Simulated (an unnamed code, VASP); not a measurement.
## One calculation of Be7Br, two programs

```
Be Br
1.0
     0.00000    3.48651    3.48651
     3.48651    0.00000    3.48651
     3.48651    3.48651    0.00000
Be Br
7 1
Direct
  0.50000 0.00000 0.00000
  0.00000 0.50000 0.50000
  0.00000 0.50000 0.00000
  0.50000 0.00000 0.50000
  0.00000 0.00000 0.50000
  0.50000 0.50000 0.00000
  0.50000 0.50000 0.50000
  0.00000 0.00000 0.00000
```

Alike in both runs: functional PBE; k mesh 4 × 4 × 4; occupations gaussian, width 0.1 eV; no spin polarisation.

The unnamed code relaxed the structure, and its values are those at the end. VASP's run is a single point on that final structure, the one shown.

|  | VASP | unnamed code |
| --- | --- | --- |
| version | VASP 6.6.1 | unnamed code |
| potentials or method | VASP PAW PBE potentials, release 64 (Be, Br) | scalar-relativistic, plane waves, PAW |
| plane-wave cutoff (eV) | 520 | 420 |
| valence electrons in the cell | 21 | 21 |

```tsv
	VASP	unnamed code	unnamed code less VASP
gap on the k mesh at the Fermi level (eV)	none	none	-
pressure (GPa)	-0.1	-0.1	-0.04
```

A gap of «none» marks a metal or a gap that the smearing closes.

The k mesh is coarse, so the values compare programs but aren't converged.

Run times:

|  | unnamed code | VASP |
| --- | --- | --- |
| wall time | 3.2 s | not given |
| run on | 1 thread | 1 core |
| processor | Intel Xeon 6975P-C (Granite Rapids) | Intel Xeon Platinum 8259CL (Skylake/Cascade Lake) |
| launch command | `dft run input.yaml --threads 1 --pin off --max-ram 2048MiB --backend cpu --events-out ev --progress --plain --runs-dir out` | `mpirun -np 1 vasp_std > vasp.out` |

Each run was timed once on a host shared with other jobs, which can slow it. The unnamed code's time covers its whole relaxation, of 5 steps. The unnamed code was a development build.
